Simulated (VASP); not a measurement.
InP: relaxation of cell and atoms with PBE

The system is InP.

```
CELL_PARAMETERS angstrom
3.23949 0.00000 0.00000
0.00000 5.43994 0.00000
0.00000 0.00000 5.55629
ATOMIC_POSITIONS crystal
In 0.25000 0.50000 0.26105
In 0.75000 0.50000 0.73895
P 0.75000 0.00000 0.86665
P 0.25000 0.00000 0.13335
```

```json
{"Program": "VASP 6.6.1", "Task": "relaxation of cell and atoms", "Functional": "PBE", "Potentials or basis": "VASP PAW PBE potentials, release 64 (In_d, P)", "Cutoff": "600 eV", "k mesh": "6 × 4 × 4", "Occupations": "gaussian, width 0.1 eV", "Spin": "no spin polarisation", "Dipole correction": "no", "Further INCAR settings": "ALGO = Normal; EDIFF = 1e-07; IBRION = 2; EDIFFG = -0.04; NSW = 90; ISIF = 3"}
```

```yaml
Relaxed_volume: 24.50 Å³/atom
Relaxed_cell: a = 3.224 Å, b = 5.399 Å, c = 5.631 Å, α = 90.00°, β = 90.00°, γ = 90.00°
Space_group_after_relaxing_to_0.1_Å: Pmma (No. 51)
Energy_gained_by_relaxing: 0.9 meV/atom
Ionic_steps: 5
Pressure_after_relaxing: 0.2 GPa
Largest_force_after_relaxing: 0.029 eV/Å
Band_gap_on_the_k_mesh: zero (bands 18 and 19 overlap by 2.15 eV)
```

Forces on the atoms (eV/Å):
```
In   0.000  0.000  0.007
In   0.000  0.000 -0.007
P    0.000  0.000  0.029
P    0.000  0.000 -0.029
```

Stress tensor (GPa, compression positive):
```
0.24 0.00 0.00
0.00 0.15 0.00
0.00 0.00 0.13
```

Step by step:
| step | energy change (eV) | largest force (eV/Å) | pressure (GPa) | volume (Å³) |
| --- | --- | --- | --- | --- |
| 1 | 0.0000 | 0.0580 | 0.02 | 97.92 |
| 2 | -0.0012 | 0.0561 | 0.00 | 97.96 |
| 3 | -0.0022 | 0.1544 | -0.05 | 98.04 |
| 4 | -0.0028 | 0.1128 | 0.03 | 98.03 |
| 5 | -0.0035 | 0.0285 | 0.18 | 98.01 |

Final structure:
```
In P
1.0
     3.22410    0.00000    0.00000
     0.00000    5.39920    0.00000
     0.00000    0.00000    5.63057
In P
2 2
Direct
  0.25000 0.50000 0.26362
  0.75000 0.50000 0.73638
  0.75000 0.00000 0.86820
  0.25000 0.00000 0.13180
```

Levels at points of the mesh, in eV from the Fermi level:
| k point | band 15 | band 16 | band 17 | band 18 | band 19 | band 20 | band 21 | band 22 |
| --- | --- | --- | --- | --- | --- | --- | --- | --- |
| (0.00, 0.00, 0.00) | -2.95 | -2.63 | -1.82 | -1.41 | -1.29 | 1.94 | 2.30 | 4.07 |
| (0.50, 0.00, 0.00) | -3.18 | -3.18 | -2.76 | -2.76 | 0.84 | 0.84 | 2.21 | 2.21 |
| (0.00, 0.50, 0.00) | -3.62 | -3.62 | -2.58 | -0.02 | 1.70 | 2.00 | 3.17 | 4.24 |
| (0.50, 0.50, 0.00) | -4.26 | -4.26 | -0.51 | -0.51 | 0.89 | 0.89 | 1.38 | 1.38 |
| (0.00, 0.00, 0.50) | -5.21 | -2.61 | -2.36 | -1.66 | 1.47 | 3.16 | 3.79 | 4.87 |
| (0.50, 0.00, 0.50) | -2.71 | -2.71 | -1.78 | -1.78 | -1.50 | -1.50 | 2.96 | 2.96 |
| (0.00, 0.50, 0.50) | -2.57 | -2.30 | -0.89 | 0.66 | 1.39 | 2.38 | 2.44 | 3.85 |
| (0.50, 0.50, 0.50) | -4.55 | -4.55 | -2.55 | -2.55 | 2.05 | 2.05 | 2.99 | 2.99 |

It took 8.4 min on 1 thread of Oxide Virtual Turin-like Processor (shared host), peak memory 0.25 GiB.

Caveat: spin-orbit coupling is left out, which moves the levels of the heavy elements.
